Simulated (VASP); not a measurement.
Crystal: Na2Te2H.

```
Na Te H
1.0
     4.09764    0.00000    0.00000
    -2.04882    3.54866    0.00000
     0.00000    0.00000    7.13972
Na Te H
2 2 1
Direct
  0.66667 0.33333 0.71658
  0.33333 0.66667 0.28342
  0.66667 0.33333 0.37095
  0.33333 0.66667 0.62905
  0.00000 0.00000 0.00000
```

The cell was generated, and may not be a known phase.

* Program: VASP 6.6.1
* Task: relaxation of cell and atoms
* Functional: PBE
* Potentials or basis: VASP PAW PBE potentials, release 64 (Na_pv, Te, H)
* Cutoff: 500 eV
* k mesh: 5 × 5 × 3
* Occupations: gaussian, width 0.2 eV
* Spin: no spin polarisation

At the start: pressure 31.7 GPa; volume 20.76 Å³/atom.

Where does the relaxation end?

Over 22 steps the energy falls by 1363.9 meV/atom and the volume is 28.86 Å³/atom (+39.0 %); space group P-3m1 (No. 164, to 0.1 Å) before and after.

The path:
```tsv
step	energy change (eV)	largest force (eV/Å)	pressure (GPa)	volume (Å³)
1	0.0000	5.3656	31.66	103.82
2	-5.4601	0.4105	-0.64	178.47
3	-5.4608	0.5515	0.01	171.24
4	-5.4651	0.4865	-0.30	174.46
5	-5.5307	0.4839	-0.41	173.34
6	-5.6728	0.5175	-0.54	169.66
7	-5.8917	0.9153	-0.08	160.81
8	-3.5211	5.8819	9.52	136.72
9	-5.7502	1.1841	0.47	159.17
10	-5.7525	1.3328	0.67	157.75
11	-5.8057	1.2997	0.51	157.67
12	-5.9528	1.2056	0.07	157.34
13	-6.1783	1.0082	-0.53	156.40
14	-6.1708	0.2838	-0.07	153.26
15	-6.2518	0.8426	-0.59	155.18
16	-6.2570	0.6990	-0.51	154.56
17	-6.4478	0.2692	-0.98	152.46
18	-6.5594	0.7572	-1.19	148.60
19	-6.6690	0.6591	-0.47	142.44
20	-6.7293	0.4453	0.92	134.80
21	-6.7772	0.2924	0.61	137.60
22	-6.8193	0.0429	0.19	144.30
```

Final structure:
```
CELL_PARAMETERS angstrom
5.06367 0.00000 0.00000
-2.53183 4.38526 0.00000
0.00000 0.00000 6.49850
ATOMIC_POSITIONS crystal
Na 0.66667 0.33333 0.89260
Na 0.33333 0.66667 0.10740
Te 0.66667 0.33333 0.42799
Te 0.33333 0.66667 0.57201
H 0.00000 0.00000 0.00000
```

Caveat: the volume moved by over 15 % at a fixed basis, so the end points are rough; an odd number of electrons without spin polarisation forces a metal; a magnetic or distorted state may lie lower; the relaxation stopped at a loose force limit of 0.08 eV/Å, so its end isn't a converged minimum.

Cost: the PBE cell relaxation behind this (5 atoms in its input) took 5.7 min of wall time on one MPI rank of Intel Xeon 8481C. Launch command: `mpirun -np 1 vasp_std > vasp.out`. The host was shared, so the time is rough.
